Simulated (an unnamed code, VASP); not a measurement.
Two plane-wave programs on Tl2Ge

```
Tl Ge
1.0
    -2.80482    2.80482    7.12504
     2.80482   -2.80482    7.12504
     2.80482    2.80482   -7.12504
Tl Ge
4 2
Direct
  0.20961 0.20961 0.00000
  0.95961 0.45961 0.50000
  0.54039 0.04039 0.50000
  0.79039 0.79039 0.00000
  0.00000 0.00000 0.00000
  0.75000 0.25000 0.50000
```

Alike in both runs: functional PBE; k mesh 6 × 6 × 6; occupations gaussian, width 0.1 eV; no spin polarisation.

The unnamed code relaxed the structure, and its values are those at the end. VASP's run is a single point on that final structure, the one shown.

|  | VASP | unnamed code |
| --- | --- | --- |
| version | VASP 6.6.1 | unnamed code |
| potentials or method | VASP PAW PBE potentials, release 64 (Tl_d, Ge_d) | scalar-relativistic, plane waves, PAW |
| plane-wave cutoff (eV) | 520 | 420 |
| valence electrons in the cell | 80 | 80 |

```csv
,VASP,unnamed code,unnamed code less VASP
gap on the k mesh at the Fermi level (eV),none,none,-
pressure (GPa),0.2,0.2,0.00
rms of the force components (eV/Å),0.003,0.003,+0.0004
```

A gap of «none» marks a metal or a gap that the smearing closes.

Neither program's run includes spin-orbit coupling.

Cost of the runs:

- unnamed code: 239 s of wall time on 1 thread of an Arm Neoverse N1, started by `dft run input.yaml --threads 1 --pin off --max-ram 2560MiB --backend cpu --events-out ev --progress --plain --runs-dir out`.

Each run was timed once on a host shared with other jobs, which can slow it. The unnamed code's time covers its whole relaxation, of 8 steps. The unnamed code was a development build.
